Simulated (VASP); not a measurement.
## I: electric field gradients with PBE

I:

```
CELL_PARAMETERS angstrom
3.46439 0.00000 0.00000
0.00000 3.46439 0.00000
0.00000 0.00000 3.46439
ATOMIC_POSITIONS crystal
I 0.00000 0.00000 0.00000
```

| Property | Result |
| --- | --- |
| Program | VASP 6.6.1 |
| Task | electric field gradients |
| Functional | PBE |
| Potentials or basis | VASP PAW PBE potentials, release 64 (I) |
| Cutoff | 400 eV |
| k mesh | 10 × 10 × 10 |
| Occupations | fermi-dirac, width 0.05 eV |
| Spin | no spin polarisation |
| Dipole correction | no |
| Further INCAR settings | ALGO = Normal; EDIFF = 1e-08; NBANDS = 10 |

* Pressure: 0.0 GPa
* Band gap on the k mesh: zero (an odd number of electrons rules out a gap without spin polarisation)
* Largest electric field gradient by atom: under 0.05 V/Å² on every atom

Levels at points of the mesh, in eV from the Fermi level:
```
           k point  band 1  band 2  band 3  band 4  band 5  band 6  band 7  band 8
(0.00, 0.00, 0.00)  -13.44   -0.14   -0.14   -0.14    5.45    6.60    6.60   15.73
(0.50, 0.00, 0.00)  -12.63   -4.55    0.51    0.51    7.87    7.88    9.51   10.47
(0.50, 0.50, 0.00)  -11.84   -3.64   -3.64    1.11    3.88    9.39   11.74   11.74
(0.50, 0.50, 0.50)  -11.06   -2.84   -2.84   -2.84    5.61    5.61    5.61    8.75
```

Run time: 8.3 s on 1 thread of Intel Xeon 8481C, with other jobs on the host, peak memory 0.14 GiB.

Caveat: spin-orbit coupling is left out, which moves the levels of the heavy elements; an odd number of electrons without spin polarisation forces a metal; a magnetic or distorted state may lie lower.
